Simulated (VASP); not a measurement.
A run of VASP 6.6.1 is set up as follows.

File POSCAR:

```
SiO2
1.0
    4.9877000000      0.0000000000      0.0000000000
    0.0000000000      4.9877000000      0.0000000000
    0.0000000000      0.0000000000      6.9697000000
Si O
4 8
Direct
    0.3033703346      0.3033703346      0.0000000000
    0.1966296654      0.8033703346      0.2500000000
    0.6966296654      0.6966296654      0.5000000000
    0.8033703346      0.1966296654      0.7500000000
    0.2375624191      0.1128706770      0.1832718655
    0.3871293230      0.7375624191      0.4332718655
    0.7624375809      0.8871293230      0.6832718655
    0.6128706770      0.2624375809      0.9332718655
    0.7375624191      0.3871293230      0.5667281345
    0.8871293230      0.7624375809      0.3167281345
    0.2624375809      0.6128706770      0.0667281345
    0.1128706770      0.2375624191      0.8167281345
```

INCAR.step1

```
SYSTEM = SiO2
PREC     = Accurate       ! precision mode
ENCUT    = 520            ! plane-wave cutoff, eV
ISMEAR   = -1             ! smearing method
SIGMA    = 0.02           ! smearing width, eV
LREAL    = .FALSE.        ! projectors in reciprocal space
LASPH    = .TRUE.         ! aspherical terms in the spheres
NELM     = 60             ! most SCF steps
NBANDS   = 44             ! bands
GGA      = PE             ! functional
ALGO     = Normal         ! electronic algorithm
EDIFF    = 1E-4           ! SCF threshold, eV
LWAVE    = .TRUE.         ! write WAVECAR
LCHARG   = .FALSE.        ! write CHGCAR
```

The input INCAR.step2:

```
SYSTEM = SiO2
PREC     = Accurate       ! precision mode
ENCUT    = 520            ! plane-wave cutoff, eV
EDIFF    = 1E-8           ! SCF threshold, eV
ISMEAR   = -1             ! smearing method
SIGMA    = 0.02           ! smearing width, eV
LREAL    = .FALSE.        ! projectors in reciprocal space
LASPH    = .TRUE.         ! aspherical terms in the spheres
NELM     = 60             ! most SCF steps
ALGO     = Normal         ! electronic algorithm
ISIF     = 2              ! what is computed and relaxed
LWAVE    = .FALSE.        ! write WAVECAR
LCHARG   = .FALSE.        ! write CHGCAR
METAGGA  = R2SCAN         ! meta-GGA
LMIXTAU  = .TRUE.       
LEFG     = .TRUE.       
NBANDS   = 44             ! bands
ISTART   = 1
```

File KPOINTS:

```
regular mesh
0
G
  5 5 4
  0 0 0
```

Potentials or basis: VASP PAW PBE potentials, release 64 (Si, O).

Command:

```bash
$ cat potpaw_PBE.64/Si/POTCAR potpaw_PBE.64/O/POTCAR > POTCAR
$ cp INCAR.step1 INCAR
$ mpirun -np 1 vasp_std > vasp.out
$ cp INCAR.step2 INCAR
$ mpirun -np 1 vasp_std > vasp.out
```

Task: Predict the band gap on the k mesh.

Result: 6.24 eV.

Task: Predict the largest force.

Result: 0.286 eV/Å.

Task: Predict the pressure.

Result: -3.5 GPa.

Electric field gradients, principal values (V/Å²):
```
atom    least   middle  greatest (by size)
1 Si    0.647    3.261              -3.908
2 Si    0.647    3.261              -3.908
3 Si    0.647    3.261              -3.908
4 Si    0.647    3.261              -3.908
 5 O  -36.374  -53.005              89.379
 6 O  -36.374  -53.005              89.379
 7 O  -36.374  -53.005              89.379
 8 O  -36.374  -53.005              89.379
 9 O  -36.374  -53.005              89.379
10 O  -36.374  -53.005              89.379
11 O  -36.374  -53.005              89.379
12 O  -36.374  -53.005              89.379
```

Caveat: the cell stands under tension; without QUAD_EFG the Cq values of the log hold for a quadrupole moment of 1 mb, not for the nuclei; the PAW data sets were made with another functional, which shifts forces and pressure a little. A k mesh can miss the band edges.

Cost: the VASP run behind this (12 atoms in its input) took 8.7 min (wall time) on one MPI rank of Intel Xeon Platinum 8488C (Sapphire Rapids). The host was shared, so the time is rough.
